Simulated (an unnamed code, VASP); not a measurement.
# Pt: VASP beside the unnamed code

File INCAR:

```
PREC = Accurate
ENCUT = 570
EDIFF = 1E-7
ISMEAR = 1
SIGMA = 0.1
LREAL = F
LASPH = T
NELM = 120
ALGO = Normal
ISIF = 3
LWAVE = F
LCHARG = F
IBRION = 2
NSW = 80
EDIFFG = -0.05
GGA_COMPAT = F
NELMIN = 4
```

KPOINTS

```
Automatic mesh
0
Gamma
  14 14 7
```

The input POSCAR:

```
Pt
1.0
    2.7606660000      0.0000000000      0.0000000000
   -1.3803330000      2.3908070000      0.0000000000
    0.0000000000      0.0000000000      4.7921340000
Pt
2
Direct
    0.6666666667      0.3333333333      0.7500000000
    0.3333333333      0.6666666667      0.2500000000
```

Input for the unnamed code:

```yaml
crystal:
  lattice:
    - [2.760666, 0.0, 0.0]
    - [-1.380333, 2.390807, 0.0]
    - [0.0, 0.0, 4.792134]
  atoms:
    - { symbol: Pt, position: [0.6666666666666666, 0.3333333333333333, 0.75] }
    - { symbol: Pt, position: [0.3333333333333333, 0.6666666666666666, 0.25] }
basis:
  ecutwfc: 450.0
kpoints:
  mp_grid:
    grid: [14, 14, 7]
hamiltonian:
  xc: lda
scf:
  occupations:
    method: methfessel_paxton
    width: 0.1
relax:
  f_tol: 0.05
  max_steps: 60
  cell: {}
```

Alike in both runs: task relaxation of cell and atoms; functional LDA; k mesh 14 × 14 × 7; occupations methfessel-paxton of order 1, width 0.1 eV; no spin polarisation.

|  | VASP | unnamed code |
| --- | --- | --- |
| version | VASP 6.6.1 | unnamed code |
| potentials or method | VASP PAW LDA potentials, release 64 (Pt_sv_GW), cutoff 570 eV | plane waves, PAW |
| valence electrons in the cell | 36 | 36 |

VASP gave:

```
relaxed volume (Å³/atom)                                                      : 14.84
relaxed length of the cell vector where the two differ most in proportion (Å) : 4.663
```

Q: Which values does the unnamed code return?

A: Relaxed volume (Å³/atom): 14.84; relaxed length of the cell vector where the two differ most in proportion (Å): 4.670.

LDA's correlation is that of Perdew and Zunger in VASP and of Perdew and Wang (1992) in the unnamed code.

Neither program's run includes spin-orbit coupling.

Run times:

- unnamed code: 18 s of wall time on 1 thread of an Arm Neoverse V1.

Each time is that of a single run on a shared host, so it is rough. The unnamed code's time covers its whole relaxation, of 7 steps. The unnamed code was a development build. These times show the scale of the cost.
